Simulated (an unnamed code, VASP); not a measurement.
## Two plane-wave programs on Li2O

```
Li O
1.0
     0.00000    2.37879    2.27486
     2.37879    0.00000    2.27486
     2.37879    2.37879    0.00000
Li O
2 1
Direct
  0.25000 0.25000 0.25000
  0.75000 0.75000 0.75000
  0.00000 0.00000 0.00000
```

Change from the starting cell: strain +0.030 along x and y, -0.015 along z, atoms carried along.

Alike in both runs: task single point; functional r2SCAN; k mesh 8 × 8 × 8; occupations gaussian, width 0.05 eV; no spin polarisation.

|  | VASP | unnamed code |
| --- | --- | --- |
| version | VASP 6.6.1 | unnamed code |
| potentials or method | VASP PAW PBE potentials, release 64 (Li_sv, O), cutoff 520 eV | scalar-relativistic, plane waves, PAW |
| valence electrons in the cell | 12 | 12 |

The unnamed code gave:

```
gap on the k mesh at the Fermi level (eV) : 5.45
least direct gap on the mesh (eV)         : 5.56
```

Question: Estimate VASP's values.

Answer: gap on the k mesh at the Fermi level (eV): 5.42; least direct gap on the mesh (eV): 5.65.

VASP's potentials were made for PBE, not for r2SCAN.

Noted on VASP's run: the cutoff is under 1.25 times that of the potentials, so the pressure is a little rough.

Time and hardware:

|  | VASP | unnamed code |
| --- | --- | --- |
| wall time | not given | 3 s |
| run on | 1 core | 1 thread |
| processor | AMD EPYC 7R43 (Zen 3) | Arm Neoverse V1 |
| launch command | `mpirun -np 1 vasp_std > vasp.out` | `dft run input.yaml --threads 1 --pin off --max-ram 2560MiB --backend cpu --events-out ev --progress --plain --runs-dir out` |

Each time is that of a single run on a host shared with other jobs, which can slow it. A time includes anything else that the run computed. The unnamed code was a development build.
